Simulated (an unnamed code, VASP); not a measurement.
Two plane-wave programs on GaP

```
Ga P
1.0
     0.00000    2.69570    2.69570
     2.69570    0.00000    2.69570
     2.69570    2.69570    0.00000
Ga P
1 1
Direct
  0.00000 0.00000 0.00000
  0.75000 0.75000 0.75000
```

Alike in both runs: functional LDA; k mesh 8 × 8 × 8; occupations gaussian, width 0.02 eV; no spin polarisation.

The unnamed code relaxed the structure, and its values are those at the end. VASP's run is a single point on that final structure, the one shown.

|  | VASP | unnamed code |
| --- | --- | --- |
| version | VASP 6.6.1 | unnamed code |
| potentials or method | VASP PAW LDA potentials, release 64 (Ga_d, P), cutoff 520 eV | scalar-relativistic, plane waves, PAW |
| valence electrons in the cell | 18 | 18 |

|  | VASP | unnamed code | unnamed code less VASP |
| --- | --- | --- | --- |
| gap on the k mesh at the Fermi level (eV) | 1.43 | 1.43 | 0.000 |
| least direct gap on the mesh (eV) | 1.91 | 1.88 | -0.029 |
| pressure (GPa) | 0.1 | 0.0 | -0.07 |

LDA's correlation is that of Perdew and Zunger in VASP and of Perdew and Wang (1992) in the unnamed code.

How long it took:

- unnamed code: 18 s of wall time on 2 threads of an AMD EPYC 7571, started by `dft run input.yaml --threads 2 --pin off --max-ram 6144MiB --backend cpu --events-out ev --progress --plain --runs-dir out`.

Each run was timed once on a host shared with other jobs, which can slow it. The unnamed code's time covers its whole relaxation, of 5 steps. The unnamed code was a development build.
